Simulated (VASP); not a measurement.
Set up this calculation in VASP 6.6.1, as the native input.

| Quantity | Value |
| --- | --- |
| Task | single point |
| Functional | PBE |
| Potentials or basis | VASP PAW PBE potentials, release 64 (Ga_d, Bi_d, O) |
| Cutoff | 600 eV |
| k mesh | 3 × 3 × 2 |
| Occupations | gaussian, width 0.15 eV |
| Spin | no spin polarisation |
| Dipole correction | no |
| Further INCAR settings | ALGO = Normal; EDIFF = 1e-06; NBANDS = 49 |

The structure of Ga3BiO4 lies in POSCAR:

```
Ga3BiO4
1.0
    3.8061851972      0.0000000000      0.0000000000
    0.0000000000      3.8061851972      0.0000000000
    0.0000000000      0.0000000000      9.0391877033
Ga Bi O
3 1 4
Direct
    0.0000000000      0.5000000000      0.3612096069
    0.5000000000      0.0000000000      0.3612096069
    0.0000000000      0.0000000000      0.6749241399
    0.0000000000      0.0000000000      0.0252778123
    0.0000000000      0.5000000000      0.1423079456
    0.5000000000      0.0000000000      0.1423079456
    0.0000000000      0.5000000000      0.6972588214
    0.5000000000      0.0000000000      0.6972588214
```

The cell was generated, and may not be a known phase.

One way to write it, as run:

INCAR

```
SYSTEM = Ga3BiO4
PREC = Accurate
ENCUT = 600
EDIFF = 1E-6
ISMEAR = 0
SIGMA = 0.15
LREAL = .False.
LASPH = .True.
NELM = 120
ALGO = Normal
ISIF = 2
LWAVE = .False.
LCHARG = .False.
GGA = PE
NBANDS = 49
GGA_COMPAT = .False.
```

KPOINTS

```
regular mesh
0
Gamma
  3 3 2
  0 0 0
```

Potentials or basis: VASP PAW PBE potentials, release 64 (Ga_d, Bi_d, O).

The run is started by

```sh
$ cat potpaw_PBE.64/Ga_d/POTCAR potpaw_PBE.64/Bi_d/POTCAR potpaw_PBE.64/O/POTCAR > POTCAR
$ mpirun -np 1 vasp_std > vasp.out
```

Results of the run:

```json
{
  "Pressure": "0.3 GPa",
  "Largest force": "0.053 eV/Å",
  "Band gap on the k mesh": "zero (bands 39 and 40 overlap by 0.58 eV)"
}
```

Caveat: the k points lie up to 0.55 Å⁻¹ apart, too coarse for converged energies and pressures of a metal; spin-orbit coupling is left out, which moves the levels of the heavy elements.

It took 98 s on 1 thread of Intel Xeon 8481C, with other jobs on the host, peak memory 0.26 GiB.
